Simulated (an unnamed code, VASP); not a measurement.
MnCo: VASP beside the unnamed code

```xyz
2
Lattice="2.8536 -0.0428 -0.0428 -0.0428 2.8536 -0.0428 -0.0428 -0.0428 2.8536" Properties=species:S:1:pos:R:3 pbc="T T T"
Mn    0.0000    0.0000    0.0000
Co    1.3840    1.3840    1.3840
```

Alike in both runs: task single point; functional LDA; k mesh 12 × 12 × 12; occupations fermi-dirac, width 0.05 eV; collinear spin.

```csv
,VASP,unnamed code
version,VASP 6.6.1,unnamed code
potentials or method,"VASP PAW LDA potentials, release 64 (Mn_pv, Co), cutoff 600 eV","plane waves, PAW"
valence electrons in the cell,22,32
```

VASP gave:

- pressure (GPa): -17.1
- traceless stress, the component that is largest in VASP (GPa): 3.77
- net moment per atom (μB): 2.00
- size of the moment on the site where the two differ most (μB): 2.69

Task: Estimate the unnamed code's values.

Result: Pressure (GPa): -16.6; traceless stress, the component that is largest in VASP (GPa): 3.85; net moment per atom (μB): 2.01; size of the moment on the site where the two differ most (μB): 2.64.

LDA's correlation is that of Perdew and Zunger in VASP and of Perdew and Wang (1992) in the unnamed code. Site moments also hang on the region over which each program counts them. VASP's potentials hold 22 valence electrons a cell and the unnamed code's 32, so a difference there can come from the potentials and not from the codes. The unnamed code's warnings: stress scf threshold loose.

How long it took:

|  | VASP | unnamed code |
| --- | --- | --- |
| wall time | not given | 29 s |
| run on | 1 core | 1 thread |
| processor | virtual AMD Turin | Arm Neoverse V1 |
| launch command | `mpirun -np 1 vasp_std > vasp.out` | not recorded |

Each time is that of a single run on a host shared with other jobs, which can slow it. A time includes anything else that the run computed. The unnamed code was a development build.
